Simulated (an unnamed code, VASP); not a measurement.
SnO2: VASP beside the unnamed code

```
Sn O
1.0
     4.76022    0.00000    0.05355
     0.00000    4.76022    0.00000
     0.03601    0.00000    3.20057
Sn O
2 4
Direct
  0.00000 0.00000 0.00000
  0.50000 0.50000 0.50000
  0.30589 0.30589 0.00000
  0.19411 0.80589 0.50000
  0.69411 0.69411 0.00000
  0.80589 0.19411 0.50000
```

Change from the starting cell: strain +0.0225 x Voigt [0, 0, 0, 0, 1, 0], atoms carried along.

Alike in both runs: task single point; functional r2SCAN; k mesh 6 × 6 × 8; occupations gaussian, width 0.05 eV; no spin polarisation.

|  | VASP | unnamed code |
| --- | --- | --- |
| version | VASP 6.6.1 | unnamed code |
| potentials or method | VASP PAW PBE potentials, release 64 (Sn_d, O) | scalar-relativistic, plane waves, PAW |
| plane-wave cutoff (eV) | 520 | 500 |
| valence electrons in the cell | 52 | 52 |

```csv
,VASP,unnamed code,unnamed code less VASP
gap on the k mesh at the Fermi level (eV),1.79,1.77,-0.026
least direct gap on the mesh (eV),1.79,1.77,-0.026
pressure (GPa),1.2,0.1,-1.10
"traceless stress, the component that is largest in VASP (GPa)",-2.72,-2.64,+0.086
rms of the force components (eV/Å),0.061,0.054,-0.0069
```

VASP's potentials were made for PBE, not for r2SCAN. Atom by atom the forces differ by 0.014 eV/Å (rms over components).

How long it took:

- unnamed code: 33 s of wall time on 1 thread of an Arm Neoverse V1, started by `dft run input.yaml --threads 1 --pin off --max-ram 2560MiB --backend cpu --events-out ev --progress --plain --runs-dir out`.

Each time is that of a single run on a shared host, so it is rough. A run may also have computed things that aren't shown. The unnamed code was a development build. These times show the scale of the cost.
